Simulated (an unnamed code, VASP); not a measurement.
## Two plane-wave programs on BeZn9Cd2S12

```
CELL_PARAMETERS angstrom
-5.47558 -5.46959 0.00013
-0.00014 5.46960 5.47557
-5.47757 5.47169 -5.47754
ATOMIC_POSITIONS crystal
Be 0.33208 0.66541 0.66710
S 0.34402 0.17096 0.91341
S 0.82654 0.17097 0.91339
S 0.66561 0.33184 0.58966
S 0.17705 0.35433 0.59247
S 0.48832 0.50922 0.23916
S 0.01977 0.50884 0.23934
S 0.33237 0.66515 0.89236
S 0.82656 0.65350 0.91340
S 0.64319 0.82047 0.59248
S 0.17690 0.82057 0.59247
S 0.48868 0.97773 0.23934
S 0.99914 0.99840 0.28307
Zn 0.49516 0.99106 0.99012
Zn 0.83235 0.16521 0.66627
Zn 0.33150 0.16494 0.66620
Zn 0.16998 0.34104 0.34293
Zn 0.49523 0.50230 0.98993
Zn 0.00642 0.50233 0.99012
Zn 0.83247 0.66592 0.66619
Zn 0.65649 0.82754 0.34296
Zn 0.17036 0.82716 0.34283
Cd 0.99905 0.99847 0.01739
Cd 0.66534 0.33215 0.32353
```

Alike in both runs: functional PBE; k mesh 3 × 3 × 2; occupations gaussian, width 0.1 eV; no spin polarisation.

The unnamed code relaxed the structure, and its values are those at the end. VASP's run is a single point on that final structure, the one shown.

|  | VASP | unnamed code |
| --- | --- | --- |
| version | VASP 6.6.1 | unnamed code |
| potentials or method | VASP PAW PBE potentials, release 64 (Be, S, Zn, Cd) | scalar-relativistic, plane waves, PAW |
| plane-wave cutoff (eV) | 520 | 420 |
| valence electrons in the cell | 206 | 222 |

|  | VASP | unnamed code | unnamed code less VASP |
| --- | --- | --- | --- |
| gap on the k mesh at the Fermi level (eV) | 1.92 | 1.91 | -0.005 |
| least direct gap on the mesh (eV) | 1.92 | 1.91 | -0.005 |
| pressure (GPa) | 0.2 | 0.0 | -0.21 |
| rms of the force components (eV/Å) | 0.011 | 0.008 | -0.0029 |

VASP's potentials hold 206 valence electrons a cell and the unnamed code's 222, so a difference there can come from the potentials and not from the codes.

Cost of the runs:

|  | unnamed code | VASP |
| --- | --- | --- |
| wall time | 83 s | not given |
| run on | 4 threads | 1 MPI rank |
| processor | Arm Neoverse V1 | AMD EPYC 7R13 (Zen 3) |
| GPUs | none | 1 NVIDIA H100 GPU |
| launch command | `dft run input.yaml --threads 4 --pin off --max-ram 9216MiB --backend cpu --events-out ev --progress --plain --runs-dir out` | `mpirun -np 1 vasp_std > vasp.out` |

Each time is that of a single run on a shared host, so it is rough. The unnamed code's time covers its whole relaxation, of 3 steps. The unnamed code was a development build. These times show the scale of the cost.
